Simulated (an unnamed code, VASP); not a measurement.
## Ca2F: VASP beside the unnamed code

```xyz
3
Lattice="1.8736 -1.0817 6.4010 0.0000 2.1634 6.4010 -1.8736 -1.0817 6.4010" Properties=species:S:1:pos:R:3 pbc="T T T"
F     0.0000    0.0000    0.0000
Ca    0.0000    0.0000    4.7542
Ca    0.0000    0.0000   14.4487
```

Alike in both runs: functional PBE; k mesh 11 × 11 × 11; occupations fermi-dirac, width 0.05 eV; no spin polarisation.

The unnamed code relaxed the structure, and its values are those at the end. VASP's run is a single point on that final structure, the one shown.

|  | VASP | unnamed code |
| --- | --- | --- |
| version | VASP 6.6.1 | unnamed code |
| potentials or method | VASP PAW PBE potentials, release 64 (F, Ca_sv), cutoff 600 eV | all-electron LAPW, scalar-relativistic |

|  | VASP | unnamed code | unnamed code less VASP |
| --- | --- | --- | --- |
| pressure (GPa) | 0.0 | 0.0 | +0.02 |

The unnamed code ran all-electron here, and VASP with PAW potentials.

Run times:

- unnamed code: 89 s of wall time on 1 thread of an Arm Neoverse V1, started by `dft run input.yaml --threads 1 --pin off --max-ram 3072MiB --backend cpu --events-out ev --progress --plain --runs-dir out`.

Each time is that of a single run on a host shared with other jobs, which can slow it. The unnamed code's time covers its whole relaxation, of 2 steps. The unnamed code was a development build.
